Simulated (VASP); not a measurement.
Crystal: TiPd.

```
CELL_PARAMETERS angstrom
3.18000 0.00000 0.00000
0.00000 3.18000 0.00000
0.00000 0.00000 3.18000
ATOMIC_POSITIONS crystal
Ti 0.50000 0.50000 0.50000
Pd 0.00000 0.00000 0.00000
```

| Property | Result |
| --- | --- |
| Program | VASP 6.6.1 |
| Task | relaxation of cell and atoms |
| Functional | PBEsol |
| Potentials or basis | VASP PAW PBE potentials, release 64 (Ti_sv, Pd) |
| Cutoff | 500 eV |
| k mesh | 8 × 8 × 8 |
| Occupations | methfessel-paxton, width 0.05 eV |
| Spin | no spin polarisation |

At the start: pressure -6.9 GPa; volume 16.08 Å³/atom.

Q: How do energy, volume and symmetry change on relaxing?

A: Over 3 steps the energy falls by 15.7 meV/atom and the volume is 15.38 Å³/atom (-4.3 %); space group Pm-3m (No. 221, to 0.1 Å) before and after.

The path:
```
step  energy change (eV)  largest force (eV/Å)  pressure (GPa)  volume (Å³)
   1              0.0000                0.0000           -6.89        32.16
   2              0.0234                0.0000           10.85        29.05
   3             -0.0315                0.0000           -0.09        30.77
```

Final structure:
```
Ti Pd
1.0
     3.13348    0.00000    0.00000
     0.00000    3.13348    0.00000
     0.00000    0.00000    3.13348
Ti Pd
1 1
Direct
  0.50000 0.50000 0.50000
  0.00000 0.00000 0.00000
```

Caveat: the PAW data sets were made with another functional, which shifts forces and pressure a little.

Run time: the PBEsol cell relaxation behind this (2 atoms in its input) took 45 s (wall time) on one MPI rank of Intel Xeon 8481C. The command was `mpirun -np 1 vasp_std > vasp.out`. The host was shared with other jobs, which can slow a run.
